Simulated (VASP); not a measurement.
Write the native input for VASP 6.6.1 that does the following.

* Task: single point
* Functional: PBE
* Potentials or basis: VASP PAW PBE potentials, release 64 (Ba_sv, Zn, P, F)
* Cutoff: 520 eV
* k mesh: 4 × 4 × 2
* Occupations: methfessel-paxton, width 0.112 eV
* Spin: no spin polarisation
* Dipole correction: no
* Further INCAR settings: ALGO = Normal; EDIFF = 1e-06; NBANDS = 44

The structure of BaZnPF lies in POSCAR:

```
BaZnPF
1.0
    4.2564040000     -0.0020860000     -0.0004220000
   -0.0020860000      4.2554390000     -0.0063690000
   -0.0009600000     -0.0144920000      9.6480850000
Ba Zn P F
2 2 2 2
Direct
    0.2557751879      0.2420618275      0.3360332780
    0.7732007820      0.7259463091      0.6703932275
    0.2545317409      0.7458317909      1.0001198803
    0.7479049402      0.2513050755      0.9993299373
    0.7256344543      0.7622199089      0.1587533481
    0.2566647434      0.2603904780      0.8413188461
    0.2732002744      0.7446562106      0.4931123644
    0.7630709990      0.2558813822      0.4955042088
```

One way to write it, as run:

INCAR

```
SYSTEM = BaZnPF
PREC = Accurate
ENCUT = 520
EDIFF = 1E-6
ISMEAR = 1
SIGMA = 0.112
LREAL = .False.
LASPH = .True.
NELM = 100
ALGO = Normal
ISIF = 2
LWAVE = .False.
LCHARG = .True.
GGA = PE
LELF = .True.
LVHAR = .True.
NBANDS = 44
```

KPOINTS

```
Automatic mesh
0
Gamma
  4 4 2
  0 0 0
```

Potentials or basis: VASP PAW PBE potentials, release 64 (Ba_sv, Zn, P, F).

The run is started by

```sh
$ cat potpaw_PBE.64/Ba_sv/POTCAR potpaw_PBE.64/Zn/POTCAR potpaw_PBE.64/P/POTCAR potpaw_PBE.64/F/POTCAR > POTCAR
$ mpirun -np 1 vasp_std > vasp.out
```

It gave:

```
Pressure               : -2.4 GPa
Largest force          : 1.059 eV/Å
Band gap on the k mesh : 0.63 eV
```

Caveat: semilocal functionals underestimate gaps, and a narrow one can read as zero; spin-orbit coupling is left out, which moves the levels of the heavy elements; forces of over 1 eV/Å act on the atoms, so gaps and moduli don't describe the material at rest.

It took 75 s on 1 thread of Intel(R) Xeon(R) 6975P-C (Granite Rapids), with other jobs on the host, peak memory 0.35 GiB.
